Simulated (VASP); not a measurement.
PbSe, 2 atoms in the cell. The structure is cubic, space group Fm-3m (No. 225). Conventional cell: a = 6.177 Å, b = 6.177 Å, c = 6.177 Å, α = 90.00°, β = 90.00°, γ = 90.00°. Pb (site symmetry m-3m) has 6 Se at 3.09 Å within 4.1 Å. Within 4.1 Å of Se (site symmetry m-3m) lie 6 Pb at 3.09 Å. 

* Program: VASP 6.6.1
* Task: single point
* Functional: r2SCAN
* Potentials or basis: VASP PAW PBE potentials, release 64 (Pb_d, Se)
* Cutoff: 550 eV
* k mesh: 8 × 8 × 8
* Occupations: gaussian, width 0.01 eV
* Spin: no spin polarisation
* Dipole correction: no
* Further INCAR settings: ALGO = Normal; EDIFF = 1e-06; NBANDS = 17

Potentials or basis: VASP PAW PBE potentials, release 64 (Pb_d, Se).

Command:

```sh
$ cat potpaw_PBE.64/Pb_d/POTCAR potpaw_PBE.64/Se/POTCAR > POTCAR
$ cp INCAR.step1 INCAR
$ mpirun -np 1 vasp_std > vasp.out
$ cp INCAR.step2 INCAR
$ mpirun -np 1 vasp_std > vasp.out
```

Hardware: 1 thread of Intel Xeon 8259CL, with other jobs on the host.

Q: How long does it take, and how much memory?

A: It took 3.4 min on 1 thread of Intel Xeon 8259CL, on a shared host, peak memory 0.23 GiB. Counts: k points 29.
